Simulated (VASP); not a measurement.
# Mg3HO3 in VASP: single point with PBE

Aim: the single point of Mg3HO3 with PBE.

Program: VASP 6.6.1. These are calculated values, not measurements. Logs are shortened: lines on timing, memory, paths and dates and some standing lists are left out, and cuts for length are marked.

**1. The cell of the first run**

The cell holds a slab with vacuum, 7 atoms: a = 2.980 Å, b = 2.980 Å, c = 22.000 Å, α = 90.00°, β = 90.00°, γ = 90.00°.

**2. Single point, PBE, collinear spin**

INCAR

```
  ALGO = Normal
  EDIFF = 1E-6
  ENCUT = 520
  GGA = PE
  GGA_COMPAT = F
  ISIF = 2
  ISMEAR = 1
  ISPIN = 2
  LASPH = T
  LCHARG = F
  LORBIT = 11
  LREAL = F
  LWAVE = F
  MAGMOM = 0 0 0 0 0 0 1
  NBANDS = 26
  NELM = 200
  NELMDL = -8
  PREC = Accurate
  SIGMA = 0.02
```

KPOINTS

```
k-points
0
Gamma
  4 4 1
```

POSCAR

```
Mg3HO3
1.0
    2.9800000000      0.0000000000      0.0000000000
    0.0000000000      2.9800000000      0.0000000000
    0.0000000000      0.0000000000     22.0000000000
Mg O H
3 3 1
Direct
    0.0000000000      0.0000000000      0.1542272727
    0.5000000000      0.5000000000      0.2500000000
    0.0000000000      0.0000000000      0.3457727273
    0.5000000000      0.5000000000      0.1542272727
    0.0000000000      0.0000000000      0.2500000000
    0.5000000000      0.5000000000      0.3457727273
    0.0000000000      0.0000000000      0.5775909091
```

Potentials or basis: VASP PAW PBE potentials, release 64 (Mg, O, H).

On the command line:

```sh
$ cat potpaw_PBE.64/Mg/POTCAR potpaw_PBE.64/O/POTCAR potpaw_PBE.64/H/POTCAR > POTCAR
$ mpirun -np 1 vasp_std > vasp.out
```

OUTCAR:

```text
EDIFF = 1E-6
   ENCUT = 520
   GGA = PE
   ISIF = 2
   ISMEAR = 1
   ISPIN = 2
   LASPH = T
   LORBIT = 11
   LREAL = F
   NELM = 200
   NELMDL = -8
   PREC = Accurate

 ion  position               nearest neighbor table
   1  0.000  0.000  0.154-   5 2.11   4 2.11   4 2.11   4 2.11   4 2.11   2 2.98   2 2.98   2 2.98
                             2 2.98
   2  0.500  0.500  0.250-   4 2.11   6 2.11   5 2.11   5 2.11   5 2.11   5 2.11   3 2.98   3 2.98
                             1 2.98   3 2.98   1 2.98   1 2.98   3 2.98   1 2.98
   3  0.000  0.000  0.346-   5 2.11   6 2.11   6 2.11   6 2.11   6 2.11   2 2.98   2 2.98   2 2.98
                             2 2.98
   4  0.500  0.500  0.154-   2 2.11   1 2.11   1 2.11   1 2.11   1 2.11
   5  0.000  0.000  0.250-   1 2.11   3 2.11   2 2.11   2 2.11   2 2.11   2 2.11
   6  0.500  0.500  0.346-   2 2.11   3 2.11   3 2.11   3 2.11   3 2.11
   7  0.000  0.000  0.578-

  LATTYP: Found a simple tetragonal cell.
 ALAT       =     2.9800000000
 C/A-ratio  =     7.3825503356

  Lattice vectors:

 A1 = (   2.9800000000,   0.0000000000,   0.0000000000)
 A2 = (   0.0000000000,   2.9800000000,   0.0000000000)
 A3 = (   0.0000000000,   0.0000000000,  22.0000000000)

Analysis of symmetry for initial positions (statically):
=====================================================================
 Subroutine PRICEL returns:
 Original cell was already a primitive cell.

 Routine SETGRP: Setting up the symmetry group for a
 simple tetragonal supercell.

 Subroutine GETGRP returns: Found  8 space group operations
 (whereof  8 operations were pure point group operations)
 out of a pool of 16 trial point group operations.

The static configuration has the point symmetry C_4v.

Analysis of symmetry for dynamics (positions and initial velocities):
=====================================================================
 Subroutine PRICEL returns:
 Original cell was already a primitive cell.

 Routine SETGRP: Setting up the symmetry group for a
 simple tetragonal supercell.

 Subroutine GETGRP returns: Found  8 space group operations
 (whereof  8 operations were pure point group operations)
 out of a pool of 16 trial point group operations.

The dynamic configuration has the point symmetry C_4v.

Analysis of structural, dynamic, and magnetic symmetry:
=====================================================================
 Subroutine PRICEL returns:
 Original cell was already a primitive cell.

 Routine SETGRP: Setting up the symmetry group for a
[... 137 lines left out ...]

 Free energy of the ion-electron system (eV)
  ---------------------------------------------------
  ext. energy  EPLUGINS =         0.00000000
  ---------------------------------------------------
  free energy    TOTEN  =       -35.81348396 eV

  energy without entropy =      -35.81362905  energy(sigma->0) =      -35.81353232

 E-fermi :  -2.4029     XC(G=0):  -4.1088

 val. band max:       -2.4193823100   @ k =   0.0000   0.0000   0.0000
 cond. band min:       0.7866444199   @ k =   0.0000   0.0000   0.0000
 fundamental gap:      3.2060267299
 Fermi energy:        -2.4028532825

 spin component 1

 k-point     1 :       0.0000    0.0000    0.0000
  band No.  band energies     occupation
      1     -19.2361      1.00000
      2     -18.5306      1.00000
      3     -18.0750      1.00000
      4      -6.2171      1.00000
      5      -5.7468      1.00000
      6      -4.4336      1.00000
[... 151 lines left out ...]
     23       8.6643      0.00000
     24       9.2148      0.00000
 Fermi energy:        -2.4028532825

 spin component 2

 k-point     1 :       0.0000    0.0000    0.0000
  band No.  band energies     occupation
      1     -19.2356      1.00000
      2     -18.5301      1.00000
      3     -18.0744      1.00000
      4      -5.7470      1.00000
      5      -4.4343      1.00000
      6      -3.4023      1.00000
[... 151 lines left out ...]
     23      10.0215      0.00000
     24      10.2351      0.00000
 [bands above 24 left out]

------------------------ aborting loop because EDIFF is reached ----------------------------------------

  FORCE on cell =-STRESS in cart. coord.  units (eV):
  Direction    XX          YY          ZZ          XY          YZ          ZX
  --------------------------------------------------------------------------------------
  -------------------------------------------------------------------------------------
  Total       -2.3461020     -2.3461020      0.8520928      0.0000000      0.0000000      0.0000000
  in kB      -19.2398756    -19.2398756      6.9878291      0.0000000      0.0000000      0.0000000
  external PRESSURE =     -10.4973074 kB  Pullay stress =       0.0000000 kB

 VOLUME and BASIS-vectors are now :
 -----------------------------------------------------------------------------
  energy-cutoff  :      520.00
  volume of cell :      195.37
      direct lattice vectors                 reciprocal lattice vectors
     2.980000000  0.000000000  0.000000000     0.335570470  0.000000000  0.000000000
     0.000000000  2.980000000  0.000000000     0.000000000  0.335570470  0.000000000
     0.000000000  0.000000000 22.000000000     0.000000000  0.000000000  0.045454545

 POSITION                                       TOTAL-FORCE (eV/Angst)
 -----------------------------------------------------------------------------------
      0.00000      0.00000      3.39300        -0.000000      0.000000      0.345349
      1.49000      1.49000      5.50000        -0.000000      0.000000      0.000015
      0.00000      0.00000      7.60700        -0.000000     -0.000000     -0.343572
      1.49000      1.49000      3.39300        -0.000000     -0.000000     -0.567946
      0.00000      0.00000      5.50000        -0.000000     -0.000000     -0.000145
      1.49000      1.49000      7.60700        -0.000000     -0.000000      0.567340
      0.00000      0.00000     12.70700         0.000000     -0.000000     -0.001040
 -----------------------------------------------------------------------------------
    total drift:                                0.000000     -0.000000     -0.000168

  FREE ENERGIE OF THE ION-ELECTRON SYSTEM (eV)
  ---------------------------------------------------
  free  energy   TOTEN  =       -35.8134839593 eV

  energy  without entropy=      -35.8136290457  energy(sigma->0) =      -35.81353232

 total charge

# of ion       s       p       d       tot
------------------------------------------
    1        0.144   0.157   0.066   0.367
    2        0.150   0.180   0.079   0.409
    3        0.144   0.157   0.066   0.367
    4        1.542   3.508   0.000   5.051
    5        1.542   3.559   0.000   5.101
    6        1.542   3.508   0.000   5.051
    7        0.384   0.000   0.000   0.385
--------------------------------------------------
tot          5.448  11.071   0.211  16.730

 magnetization (x)

# of ion       s       p       d       tot
------------------------------------------
    1       -0.000   0.000  -0.000  -0.000
    2       -0.000   0.000  -0.000   0.000
    3       -0.000  -0.000  -0.000  -0.000
    4        0.000   0.000   0.000   0.000
    5        0.000   0.000   0.000   0.000
    6        0.000   0.000   0.000   0.000
    7        0.384   0.000   0.000   0.385
--------------------------------------------------
tot          0.384   0.001  -0.000   0.386
```

OSZICAR:

```text
N       E                     dE             d eps       ncg     rms          rms(c)
DAV:   1     0.183792952517E+03    0.18379E+03   -0.97857E+03   624   0.748E+02
DAV:   2    -0.152348121829E+02   -0.19903E+03   -0.18770E+03   832   0.190E+02
[... 24 lines left out ...]
DAV:  27    -0.358132962288E+02    0.46951E-04   -0.54734E-06   620   0.496E-03    0.613E-04
DAV:  28    -0.358134032960E+02   -0.10707E-03   -0.37910E-06   612   0.407E-03    0.578E-04
DAV:  29    -0.358134096959E+02   -0.63999E-05   -0.15163E-05   610   0.669E-03    0.561E-04
DAV:  30    -0.358134623814E+02   -0.52685E-04   -0.37384E-06   642   0.447E-03    0.475E-04
DAV:  31    -0.358134842994E+02   -0.21918E-04   -0.58024E-06   658   0.507E-03    0.392E-04
DAV:  32    -0.358134839593E+02    0.34012E-06   -0.84814E-06   630   0.594E-03
   1 F= -.35813484E+02 E0= -.35813532E+02  d E =0.145086E-03  mag=     1.0009
```

It took 3.9 min on 1 thread of Intel Xeon 8259CL, shared host; peak memory 0.38 GiB.

What came out:

* Free energy: -35.8135 eV
* Largest force: 0.568 eV/Å
* Band gap on the k mesh: 3.21 eV
* Net moment: 1.00 μB per cell
* Site moments: Mg -0.00, +0.00 (each value once); O +0.00; H +0.39 μB
* Valence electrons inside the program's atomic spheres: Mg 0.37, 0.41 (each value once); O 5.05, 5.10 (each value once); H 0.39

Forces on the atoms (eV/Å):
```
Mg   0.000  0.000  0.345
Mg   0.000  0.000  0.000
Mg   0.000  0.000 -0.344
O    0.000  0.000 -0.568
O    0.000  0.000  0.000
O    0.000  0.000  0.567
H    0.000  0.000 -0.001
```

Levels at points of the mesh, in eV from the valence-band top:
Spin up:
| k point | band 9 | band 10 | band 11 | band 12 | band 13 | band 14 | band 15 | band 16 | band 17 | band 18 |
| --- | --- | --- | --- | --- | --- | --- | --- | --- | --- | --- |
| (0.00, 0.00, 0.00) | -0.75 | -0.44 | -0.44 | 0.00 | 0.00 | 3.21 | 3.64 | 4.48 | 5.18 | 6.30 |
| (0.50, 0.00, 0.00) | -1.07 | -0.56 | -0.53 | -0.36 | -0.36 | 5.69 | 6.41 | 6.54 | 7.56 | 7.88 |
| (0.50, 0.50, 0.00) | -1.63 | -1.55 | -1.46 | -0.81 | -0.57 | 8.19 | 8.49 | 8.99 | 8.99 | 9.75 |
Spin down:
```
           k point  band 9  band 10  band 11  band 12  band 13  band 14  band 15  band 16
(0.00, 0.00, 0.00)   -0.44    -0.44     0.00     0.00     3.21     3.68     5.01     5.80
(0.50, 0.00, 0.00)   -0.56    -0.53    -0.36    -0.36     6.44     6.56     7.49     7.76
(0.50, 0.50, 0.00)   -1.63    -1.46    -0.80    -0.57     8.20     8.49     9.72     9.72
```

Caveat: the k points lie up to 0.53 Å⁻¹ apart; there is no dipole correction, which matters where the two faces differ.
